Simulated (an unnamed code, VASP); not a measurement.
One calculation of Ti2C, two programs

```
CELL_PARAMETERS angstrom
1.47612 0.89009 4.83792
-1.57168 0.90065 4.86655
-0.03864 -1.78689 4.85152
ATOMIC_POSITIONS crystal
Ti 0.24969 0.23622 0.26225
Ti 0.75437 0.75129 0.75479
C 0.51251 0.50619 0.49726
```

Change from the starting cell: kmesh displaced: [6, 6, 6] Gamma-centred.

Alike in both runs: task single point; functional PBEsol; k mesh 6 × 6 × 6; occupations gaussian, width 0.1 eV; no spin polarisation.

|  | VASP | unnamed code |
| --- | --- | --- |
| version | VASP 6.6.1 | unnamed code |
| potentials or method | VASP PAW PBE potentials, release 64 (Ti_sv, C), cutoff 520 eV | scalar-relativistic, plane waves, PAW |
| valence electrons in the cell | 28 | 28 |

```tsv
	VASP	unnamed code	unnamed code less VASP
gap on the k mesh at the Fermi level (eV)	none	none	-
pressure (GPa)	-7.1	-7.2	-0.16
traceless stress, the component that is largest in VASP (GPa)	3.44	3.44	-0.004
rms of the force components (eV/Å)	0.539	0.547	+0.0086
```

VASP's potentials were made for PBE, not for PBEsol. Atom by atom the forces differ by 0.012 eV/Å (rms over components). A gap of «none» marks a metal or a gap that the smearing closes. The functional is the same, so the differences come from potentials, cutoffs and numerics.

The k mesh is coarse, so the values compare programs but aren't converged.

Cost of the runs:

- unnamed code: 5.4 s of wall time on 1 thread of an Intel Xeon at 2.7 GHz, started by `dft run input.yaml --threads 1 --pin off --max-ram 2560MiB --backend cpu --events-out ev --progress --plain --runs-dir out`.

Each run was timed once on a shared host, so it is rough. A time includes anything else that the run computed. The unnamed code was a development build.
